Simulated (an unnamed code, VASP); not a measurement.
# Yb: VASP beside the unnamed code

```
Yb
1.0
     3.56820    0.00000    0.00000
    -1.78410    3.09015    0.00000
     0.00000    0.00000    5.85429
Yb
2
Direct
  0.33333 0.66667 0.25000
  0.66667 0.33333 0.75000
```

Alike in both runs: functional PBEsol; k mesh 9 × 9 × 5; occupations fermi-dirac, width 0.1 eV; no spin polarisation.

The unnamed code relaxed the structure, and its values are those at the end. VASP's run is a single point on that final structure, the one shown.

|  | VASP | unnamed code |
| --- | --- | --- |
| version | VASP 6.6.1 | unnamed code |
| potentials or method | VASP PAW PBE potentials, release 64 (Yb) | plane waves (420 eV) with PAW, scalar-relativistic |
| plane-wave cutoff (eV) | 520 | 420 |
| valence electrons in the cell | 48 | 48 |

The unnamed code gave:

```
pressure (GPa) : 0.0
```

Task: What did VASP give for the same quantities?

Result: Pressure (GPa): -0.3.

VASP's potentials were made for PBE, not for PBEsol, and the unnamed code warns of the same on its side. The functional is the same, so the differences come from potentials, cutoffs and numerics.

Spin-orbit coupling is off throughout.

Cost of the runs:

- unnamed code: 16 s of wall time on 2 threads of an Arm Neoverse V1.

Each time is that of a single run on a shared host, so it is rough. The unnamed code's time covers its whole relaxation, of 6 steps. The unnamed code was a development build.
